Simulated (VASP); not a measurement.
Write the native input for VASP 6.6.1 that does the following.

* Task: single point
* Functional: r2SCAN
* Potentials or basis: VASP PAW PBE potentials, release 64 (W_sv, F)
* Cutoff: 520 eV
* k mesh: 2 × 2 × 2
* Occupations: methfessel-paxton, width 0.1 eV
* Spin: no spin polarisation
* Dipole correction: no
* Further INCAR settings: LREAL = Auto; ALGO = Normal; EDIFF = 1e-07; NBANDS = 250

W32F (a cell with a defect):

```xyz
33
Lattice="0.0000 6.3684 6.3684 6.3684 0.0000 6.3684 6.3684 6.3684 0.0000" Properties=species:S:1:pos:R:3 pbc="T T T"
W     0.0243   -0.0051   -0.0423
W     1.6373    1.5969    1.5606
W     3.1977    3.1486    3.1734
W     4.6945    4.5476    4.7754
W     3.1978    3.2097    0.0089
W     4.7978    4.7686    1.5894
W     6.5091    6.3633    2.9596
W     8.0205    7.9585    4.7754
W     3.2302   -0.0051    3.1801
W     4.8107    1.5458    4.7753
W     6.4057    3.1773    6.3701
W     8.0057    4.7613    7.9901
W     6.4057    3.1773    3.1806
W     8.0205    4.7681    4.7754
W     9.5987    6.3633    6.3706
W    11.1662    7.9581    7.9578
W     0.0373    3.1810    3.1806
W     1.6049    4.7681    4.7754
W     3.1829    6.3633    6.3705
W     4.7978    7.9581    7.9613
W     3.1829    6.3633    3.1802
W     4.6944    8.1791    4.7753
W     6.4057    9.5494    6.3701
W     8.0057   11.1298    7.9290
W     3.1978    3.1486    6.3773
W     4.7978    4.7686    7.9614
W     6.3927    6.3633    9.5930
W     7.9732    7.9586   11.1438
W     6.5091    6.3633    6.5911
W     8.0057    7.9653    7.9901
W     9.5662    9.5781    9.5418
W    11.1791   11.1810   11.1437
F     5.6019    6.3633    4.7754
```

One way to write it, as run:

POSCAR

```
W32F
1.0
    0.0000000000      6.3684112200      6.3684112200
    6.3684112200      0.0000000000      6.3684112200
    6.3684112200      6.3684112200      0.0000000000
W F
32 1
Direct
   -0.0056294100     -0.0010191900      0.0048318100
    0.1193558100      0.1256970500      0.1314043400
    0.2452919200      0.2530050400      0.2491190000
    0.3633909000      0.3864586500      0.3506952000
    0.0016348600     -0.0002303200      0.5023650200
    0.1224993600      0.1270763300      0.6262957900
    0.2209160700      0.2438114200      0.7782871200
    0.3700577900      0.3797944400      0.8796286900
   -0.0043322300      0.5036902900      0.0035390400
    0.1185830300      0.6312644400      0.1241384200
    0.2466690700      0.7536007900      0.2522530300
    0.3725962600      0.8820483300      0.3750532100
   -0.0037550800      0.5031840300      0.5026738400
    0.1195689700      0.6302810800      0.6291455000
    0.2461542800      0.7541837900      0.7530497000
    0.3729040600      0.8766678400      0.8767091800
    0.4965384200      0.0029032300      0.0029508600
    0.6232794000      0.1265719800      0.1254317600
    0.7498689100      0.2504664000      0.2493333700
    0.8731853400      0.3769437600      0.3764324000
    0.4993894900     -0.0000218500      0.4998154700
    0.6485148500      0.1013345800      0.6358051700
    0.7469502300      0.2533084200      0.7525419900
    0.8678011100      0.3772514600      0.8798490900
    0.4968422900      0.5045605800     -0.0024330200
    0.6227749200      0.6273568000      0.1260154600
    0.7508683600      0.7554779200      0.2483358000
    0.8737806500      0.8760730300      0.3759243300
    0.5060410400      0.5289333700      0.4931618300
    0.6241481400      0.6304918500      0.6266105600
    0.7500797200      0.7482142200      0.7539152600
    0.8750722400      0.8747740400      0.8806240200
    0.4347096800      0.3151421000      0.5644943400
```

INCAR.step1

```
SYSTEM = W32F
ALGO     = Normal         ! electronic algorithm
EDIFF    = 1E-4           ! SCF threshold, eV
ENCUT    = 520            ! plane-wave cutoff, eV
GGA      = PE             ! functional
ISMEAR   = 1              ! smearing method
LASPH    = .TRUE.         ! aspherical terms in the spheres
LCHARG   = .FALSE.        ! write CHGCAR
LREAL    = Auto         
LUSENCCL = .FALSE.      
LWAVE    = .TRUE.         ! write WAVECAR
NBANDS   = 250            ! bands
NELM     = 60             ! most SCF steps
PREC     = Accurate       ! precision mode
SIGMA    = 0.1            ! smearing width, eV
```

INCAR.step2

```
SYSTEM = W32F
ALGO     = Normal         ! electronic algorithm
EDIFF    = 1E-7           ! SCF threshold, eV
ENCUT    = 520            ! plane-wave cutoff, eV
ISIF     = 2              ! what is computed and relaxed
ISMEAR   = 1              ! smearing method
ISTART   = 1            
LASPH    = .TRUE.         ! aspherical terms in the spheres
LCHARG   = .FALSE.        ! write CHGCAR
LMIXTAU  = .TRUE.       
LREAL    = Auto         
LUSENCCL = .FALSE.      
LWAVE    = .FALSE.        ! write WAVECAR
METAGGA  = R2SCAN         ! meta-GGA
NBANDS   = 250            ! bands
NELM     = 60             ! most SCF steps
PREC     = Accurate       ! precision mode
SIGMA    = 0.1            ! smearing width, eV
```

KPOINTS

```
k-points
0
G
  2 2 2
  0 0 0
```

Potentials or basis: VASP PAW PBE potentials, release 64 (W_sv, F).

Command:

```console
$ cat potpaw_PBE.64/W_sv/POTCAR potpaw_PBE.64/F/POTCAR > POTCAR
$ cp INCAR.step1 INCAR
$ mpirun -np 1 vasp_std > vasp.out
$ cp INCAR.step2 INCAR
$ mpirun -np 1 vasp_std > vasp.out
```

It gave:

The pressure is 2.8 GPa. The largest force is 0.111 eV/Å and the band gap on the k mesh is zero (an odd number of electrons rules out a gap without spin polarisation).

Caveat: the k points lie up to 0.43 Å⁻¹ apart, too coarse for converged energies and pressures of a metal; the PAW data sets were made with another functional, which shifts forces and pressure a little; spin-orbit coupling is left out, which moves the levels of the heavy elements.

It took 12 min on 1 × NVIDIA H100 80GB with 1 thread of AMD EPYC 7R13 Processor (Zen 3), on a shared host, peak memory 2 GiB.
